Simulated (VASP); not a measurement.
# RePd2 (P4_2/mnm) in VASP: a series of runs, part 2 of 2

VASP 6.6.1. Earlier steps stand in the parts before.

## 4. Relaxation of cell and atoms, PBE

INCAR

```
SYSTEM = RePd2
ALGO     = Normal         ! electronic algorithm
EDIFF    = 1E-7           ! SCF threshold, eV
EDIFFG   = -0.04          ! ionic threshold
ENCUT    = 600            ! plane-wave cutoff, eV
GGA      = PE             ! functional
IBRION   = 2              ! ionic algorithm
ISIF     = 3              ! what is computed and relaxed
ISMEAR   = 0              ! smearing method
LASPH    = .True.         ! aspherical terms in the spheres
LCHARG   = .False.        ! write CHGCAR
LREAL    = .False.        ! projectors in reciprocal space
LWAVE    = .False.        ! write WAVECAR
NELM     = 100            ! most SCF steps
NSW      = 90             ! ionic steps
PREC     = Accurate       ! precision mode
SIGMA    = 0.1            ! smearing width, eV
```

KPOINTS

```
k-points
0
Gamma
  4 4 6
  0 0 0
```

POSCAR

```
RePd2
1.0
    5.2103878358      0.0000000000      0.0000000000
    0.0000000000      5.2103878358      0.0000000000
    0.0000000000      0.0000000000      3.3560160222
Re Pd
2 4
Direct
    0.0000000000      0.0000000000      0.0000000000
    0.5000000000      0.5000000000      0.5000000000
    0.3060000000      0.3060000000      0.0000000000
    0.1940000000      0.8060000000      0.5000000000
    0.6940000000      0.6940000000      0.0000000000
    0.8060000000      0.1940000000      0.5000000000
```

Potentials or basis: VASP PAW PBE potentials, release 64 (Re, Pd).

The run is started by

```console
$ cat potpaw_PBE.64/Re/POTCAR potpaw_PBE.64/Pd/POTCAR > POTCAR
$ mpirun -np 1 vasp_std > vasp.out
```

OUTCAR:

```text
SYSTEM = RePd2
   EDIFF = 1E-7
   EDIFFG = -0.04
   ENCUT = 600
   GGA = PE
   IBRION = 2
   ISIF = 3
   ISMEAR = 0
   LASPH = .True.
   LREAL = .False.
   NELM = 100
   NSW = 90
   PREC = Accurate

 ion  position               nearest neighbor table
   1  0.000  0.000  0.000-   4 2.20   6 2.20   4 2.20   6 2.20   5 2.25   3 2.25
   2  0.500  0.500  0.500-   3 2.20   5 2.20   3 2.20   5 2.20   4 2.25   6 2.25
   3  0.306  0.306  0.000-   2 2.20   2 2.20   1 2.25   5 2.86   6 3.15   4 3.15   4 3.15   6 3.15
                             4 3.15   4 3.15   6 3.15   6 3.15
   4  0.194  0.806  0.500-   1 2.20   1 2.20   2 2.25   6 2.86   3 3.15   5 3.15   3 3.15   5 3.15
                             3 3.15   3 3.15   5 3.15   5 3.15
   5  0.694  0.694  0.000-   2 2.20   2 2.20   1 2.25   3 2.86   6 3.15   4 3.15   4 3.15   6 3.15
                             6 3.15   6 3.15   4 3.15   4 3.15
   6  0.806  0.194  0.500-   1 2.20   1 2.20   2 2.25   4 2.86   5 3.15   3 3.15   3 3.15   5 3.15
                             5 3.15   5 3.15   3 3.15   3 3.15

  LATTYP: Found a simple tetragonal cell.
 ALAT       =     5.2103878358
 C/A-ratio  =     0.6441010013

  Lattice vectors:

 A1 = (   5.2103878358,   0.0000000000,   0.0000000000)
 A2 = (   0.0000000000,   5.2103878358,   0.0000000000)
 A3 = (   0.0000000000,   0.0000000000,   3.3560160222)

Analysis of symmetry for initial positions (statically):
=====================================================================
 Subroutine PRICEL returns:
 Original cell was already a primitive cell.

 Routine SETGRP: Setting up the symmetry group for a
 simple tetragonal supercell.

 Subroutine GETGRP returns: Found 16 space group operations
 (whereof  8 operations were pure point group operations)
 out of a pool of 16 trial point group operations.

The static configuration has the point symmetry D_2h.
 The point group associated with its full space group is D_4h.

Analysis of symmetry for dynamics (positions and initial velocities):
=====================================================================
 Subroutine PRICEL returns:
 Original cell was already a primitive cell.

 Routine SETGRP: Setting up the symmetry group for a
 simple tetragonal supercell.

 Subroutine GETGRP returns: Found 16 space group operations
 (whereof  8 operations were pure point group operations)
 out of a pool of 16 trial point group operations.

The dynamic configuration has the point symmetry D_2h.
 The point group associated with its full space group is D_4h.

 Subroutine INISYM returns: Found 16 space group operations
 (whereof  8 operations are pure point group operations),
 and found     1 'primitive' translations

----------------------------------------------------------------------------------------

                                     Primitive cell

  volume of cell :      91.1096

  direct lattice vectors                    reciprocal lattice vectors
     5.210387836  0.000000000  0.000000000     0.191924293  0.000000000  0.000000000
     0.000000000  5.210387836  0.000000000     0.000000000  0.191924293  0.000000000
     0.000000000  0.000000000  3.356016022     0.000000000  0.000000000  0.297972356

  length of vectors
     5.210387836  5.210387836  3.356016022     0.191924293  0.191924293  0.297972356

  position of ions in fractional coordinates (direct lattice)
     0.000000000  0.000000000  0.000000000
     0.500000000  0.500000000  0.500000000
     0.306000000  0.306000000  0.000000000
[... 33 lines left out ...]

 Subroutine IBZKPT returns following result:
 ===========================================

 Found     24 irreducible k-points:

 Following reciprocal coordinates:
            Coordinates               Weight
  0.000000  0.000000  0.000000      1.000000
  0.250000  0.000000  0.000000      4.000000
  0.500000  0.000000  0.000000      2.000000
  0.250000  0.250000  0.000000      4.000000
  0.500000  0.250000  0.000000      4.000000
  0.500000  0.500000  0.000000      1.000000
[... 16 lines left out ...]
  0.500000  0.250000  0.500000      4.000000
  0.500000  0.500000  0.500000      1.000000
   k-points           NKPTS =     24   k-points in BZ     NKDIM =     24   number of bands    NBANDS=     32
   number of dos      NEDOS =    301   number of ions     NIONS =      6
   total plane-waves  NPLWV =  49392
   dimension x,y,z NGX =    42 NGY =   42 NGZ =   28
   dimension x,y,z NGXF=    84 NGYF=   84 NGZF=   56
   ions per type =               2   4
   NGX,Y,Z   is equivalent  to a cutoff of  13.40, 13.40, 13.87 a.u.
   NGXF,Y,Z  is equivalent  to a cutoff of  26.80, 26.80, 27.74 a.u.
 SYSTEM =  RePd2
   PREC   = accura    normal or accurate (medium, high low for compatibility)
   ISTART =      0    job   : 0-new  1-cont  2-samecut
   ICHARG =      2    charge: 1-file 2-atom 10-const
   ISPIN  =      1    spin polarized calculation?
   LNONCOLLINEAR =      F non collinear calculations
   LSORBIT =      F    spin-orbit coupling
   LASPH  =      T    aspherical Exc in radial PAW
   ENCUT  =  600.0 eV  44.10 Ry    6.64 a.u.  10.41 10.41  6.70*2*pi/ulx,y,z
   NELM   =    100;   NELMIN=  2; NELMDL= -5     # of ELM steps
   EDIFF  = 0.1E-06   stopping-criterion for ELM
   LREAL  =      F    real-space projection
   EDIFFG = -.4E-01   stopping-criterion for IOM
   NSW    =     90    number of steps for IOM
   IBRION =      2    ionic relax: 0-MD 1-quasi-New 2-CG
   NFREE  =      1    steps in history (QN), initial steepest desc. (CG)
   ISIF   =      3    stress and relaxation
   ISYM   =      2    0-nonsym 1-usesym 2-fastsym
   POTIM  = 0.5000    time-step for ionic-motion
   TEBEG  =    0.0;   TEEND  =   0.0 temperature during run
   PSTRESS=    0.0 pullay stress
   NELECT =      54.0000    total number of electrons
   NUPDOWN=      -1.0000    fix difference up-down
   EMIN   =  10.00;   EMAX   =-10.00  energy-range for DOS
   EFERMI =   0.00;   METHOD = LEGACY
   ISMEAR =     0;   SIGMA  =   0.10  broadening in eV -4-tet -1-fermi 0-gaus
   EFERMI_NEDOS =   21; number of points for ismear=-14 and -15
   IALGO  =     38    algorithm
   IMIX   =      4    mixing-type and parameters
     AMIX     =   0.40;   BMIX     =  1.00
     AMIX_MAG =   1.60;   BMIX_MAG =  1.00
  volume/ion in A,a.u.               =      15.18       102.47
  Fermi-wavevector in a.u.,A,eV,Ry     =   1.375154  2.598664 25.729282  1.891049
  Thomas-Fermi vector in A             =   2.500516
   LORBIT       =      0    0 simple, 1 ext, 2 COOP (PROOUT), +10 PAW based schemes
   GGA     = PE    functional components
   LHFCALC =     F    Hartree Fock is set to
   AEXX    =    0.0000 exact exchange contribution
   IVDW    =     0    specifies the selected vdW correction
   LEPSILON=     F    determine dielectric tensor
   LRPA    =     F    only Hartree local field effects (RPA)
 conjugate gradient relaxation of ions
 non-spin polarized calculation
 Gauss-broadening in eV      SIGMA  =   0.10
  energy-cutoff  :      600.00
  volume of cell :       91.11
 maximum number of plane-waves:      3072
 NGX is ok and might be reduce to    42

--------------------------------------- Ionic step        1  -------------------------------------------

 number of electron      53.9999995 magnetization

 Free energy of the ion-electron system (eV)
  ---------------------------------------------------
  ext. energy  EPLUGINS =         0.00000000
  ---------------------------------------------------
  free energy    TOTEN  =       -30.10936723 eV

  energy without entropy =      -30.08051078  energy(sigma->0) =      -30.09493901

------------------------ aborting loop because EDIFF is reached ----------------------------------------

  FORCE on cell =-STRESS in cart. coord.  units (eV):
  Direction    XX          YY          ZZ          XY          YZ          ZX
  --------------------------------------------------------------------------------------
  -------------------------------------------------------------------------------------
  Total       45.7746095     45.7746095     65.3388283     -0.0000000      0.0000000      0.0000000
  in kB      804.9540735    804.9540735   1148.9940949     -0.0000000      0.0000000      0.0000000
  external PRESSURE =     919.6340806 kB  Pullay stress =       0.0000000 kB
[... 1798 lines left out ...]
     31       3.0197      0.00000
     32       3.0197      0.00000

[... ionic steps 4 to 7 ...]

--------------------------------------- Ionic step        8  -------------------------------------------

 number of electron      54.0000026 magnetization

------------------------ aborting loop because EDIFF is reached ----------------------------------------
[... 75 lines left out ...]
--------------------------------------- Ionic step       10  -------------------------------------------

 number of electron      54.0000020 magnetization

 Free energy of the ion-electron system (eV)
  ---------------------------------------------------
  ext. energy  EPLUGINS =         0.00000000
  ---------------------------------------------------
  free energy    TOTEN  =       -37.75736107 eV

  energy without entropy =      -37.71624030  energy(sigma->0) =      -37.73680068

 E-fermi :   5.4067     XC(G=0): -11.1111

 val. band max:        5.4011892354   @ k =   0.2500   0.2500   0.3333
 cond. band min:       5.4436097146   @ k =   0.2500   0.0000   0.3333
 fundamental gap:      0.0424204792
 Fermi energy:         5.4067377925
[... 871 lines left out ...]
  FREE ENERGIE OF THE ION-ELECTRON SYSTEM (eV)
  ---------------------------------------------------
  free  energy   TOTEN  =       -37.7573610702 eV

  energy  without entropy=      -37.7162402950  energy(sigma->0) =      -37.73680068

 reached required accuracy - stopping structural energy minimisation
```

Run time: 14 min. Hardware: 1 thread of Intel Xeon Platinum 8259CL at 2.50GHz (Skylake/Cascade Lake), shared host; peak memory 0.27 GiB.

What came out:

| Quantity | Value |
| --- | --- |
| Free energy | -37.7574 eV |
| Relaxed volume | 20.80 Å³/atom |
| Relaxed cell | a = 5.745 Å, b = 5.745 Å, c = 3.782 Å, α = 90.00°, β = 90.00°, γ = 90.00° |
| Space group after relaxing (to 0.1 Å) | P4_2/mnm (No. 136) |
| Pressure after relaxing | 0.0 GPa |
| Largest force after relaxing | 0.018 eV/Å |
| Band gap on the k mesh | zero (bands 27 and 28 overlap by 1.02 eV) |

Forces in eV/Å, atoms in the order of the input:
```
Re   0.000  0.000  0.000
Re   0.000  0.000  0.000
Pd   0.013  0.013  0.000
Pd  -0.013  0.013  0.000
Pd  -0.013 -0.013  0.000
Pd   0.013 -0.013  0.000
```

Stress tensor (GPa, compression positive):
```
-0.08  0.00  0.00
 0.00 -0.08  0.00
 0.00  0.00  0.25
```

Final structure:
```yaml
crystal:
  lattice:
    - [5.74452, 0.00000, 0.00000]
    - [0.00000, 5.74452, 0.00000]
    - [0.00000, 0.00000, 3.78173]
  atoms:
    - { symbol: Re, position: [0.00000, 0.00000, 0.00000] }
    - { symbol: Re, position: [0.50000, 0.50000, 0.50000] }
    - { symbol: Pd, position: [0.29810, 0.29810, 0.00000] }
    - { symbol: Pd, position: [0.20190, 0.79810, 0.50000] }
    - { symbol: Pd, position: [0.70190, 0.70190, 0.00000] }
    - { symbol: Pd, position: [0.79810, 0.20190, 0.50000] }
```

Caveat: the volume moved by over 15 % at a fixed basis, so the end points are rough; spin-orbit coupling is left out, which moves the levels of the heavy elements.

## 5. Single point, PBE

This run uses another cell than the first one, of 20.65 Å³/atom.

INCAR

```
  ALGO = Fast
  EDIFF = 1E-7
  ENCUT = 520
  GGA = PE
  ISIF = 2
  ISMEAR = 0
  LASPH = True
  LCHARG = False
  LREAL = False
  LWAVE = False
  NBANDS = 36
  NELM = 100
  PREC = Accurate
  SIGMA = 0.1
```

KPOINTS

```
k-points
0
Gamma
  8 8 10
```

POSCAR

```
RePd2
1.0
    5.4857285377      0.0000000000      0.0000000000
    0.0000000000      5.4857285377      0.0000000000
    0.0000000000      0.0000000000      4.1172600589
Re Pd
2 4
Direct
    0.0000000000      0.0000000000      0.0000000000
    0.5000000000      0.5000000000      0.5000000000
    0.3100219561      0.3100219561      0.0000000000
    0.1899780439      0.8100219561      0.5000000000
    0.6899780439      0.6899780439      0.0000000000
    0.8100219561      0.1899780439      0.5000000000
```

The run is started by

```console
$ cat potpaw_PBE.64/Re/POTCAR potpaw_PBE.64/Pd/POTCAR > POTCAR
$ mpirun -np 1 vasp_std > vasp.out
```

Run time: 9.7 min. Hardware: 1 thread of Intel Xeon Platinum 8259CL at 2.50GHz (Skylake/Cascade Lake), shared host; peak memory 0.47 GiB.

The run converged. Its results:

```yaml
Free_energy: -37.7861 eV
Pressure: -0.8 GPa
Largest_force: 0.027 eV/Å
Band_gap_on_the_k_mesh: zero (bands 27 and 28 overlap by 0.77 eV)
```

Forces in eV/Å, atoms in the order of the input:
```
Re   0.000  0.000  0.000
Re   0.000  0.000  0.000
Pd  -0.019 -0.019  0.000
Pd   0.019 -0.019  0.000
Pd   0.019  0.019  0.000
Pd  -0.019  0.019  0.000
```

Stress tensor (GPa, compression positive):
```
-0.73  0.00  0.00
 0.00 -0.73  0.00
 0.00  0.00 -0.82
```

Levels at points of the mesh, in eV from the Fermi level:
```csv
k point,band 24,band 25,band 26,band 27,band 28,band 29,band 30,band 31
"(0.00, 0.00, 0.00)",-0.92,-0.63,-0.63,-0.03,0.83,1.37,1.37,1.60
"(0.50, 0.00, 0.00)",-0.79,0.07,0.07,0.22,0.22,0.38,0.38,0.70
"(0.50, 0.50, 0.00)",-1.63,-0.82,-0.82,-0.16,-0.16,0.37,0.37,1.65
"(0.00, 0.00, 0.50)",-0.38,-0.29,-0.29,0.37,0.37,0.38,0.38,0.73
"(0.50, 0.00, 0.50)",-1.00,-0.56,-0.56,-0.40,-0.40,0.90,0.90,1.44
"(0.50, 0.50, 0.50)",-0.74,-0.45,-0.45,-0.29,-0.29,0.22,0.22,0.72
```

Caveat: spin-orbit coupling is left out, which moves the levels of the heavy elements.

## 6. The runs side by side

```csv
task,cell,k mesh,cutoff (eV),gap on the mesh (eV),pressure (GPa),largest force (eV/Å)
single point,"a = 5.210, b = 5.210, c = 3.356 Å, 6 atoms, atomic positions A",4 × 4 × 6,520,none,91.9,4.18
single point,"a = 5.509, b = 5.509, c = 4.087 Å, 6 atoms, atomic positions B",4 × 4 × 6,520,none,-0.8,0.01
relaxation of cell and atoms,"relaxed from a = 5.210, b = 5.210, c = 3.356 Å, 6 atoms, atomic positions A",4 × 4 × 6,600,none,0.0,0.02
single point,"a = 5.486, b = 5.486, c = 4.117 Å, 6 atoms, atomic positions C",8 × 8 × 10,520,none,-0.8,0.03
```

Alike in all rows: level PBE; potentials or basis VASP PAW PBE potentials, release 64 (Re, Pd); no spin polarisation; smearing gaussian 0.1 eV.

Caveats: spin-orbit coupling is left out, which moves the levels of the heavy elements; the stress differs along the axes, from 80 to 115 GPa (at least some runs); forces of over 1 eV/Å act on the atoms, so gaps and moduli don't describe the material at rest (at least some runs); the volume moved by over 15 % at a fixed basis, so the end points are rough (at least some runs).

Absolute energies hang on the potentials; compare differences alone.

The gap in the log of VASP goes by the Fermi energy; the results here count the filled bands.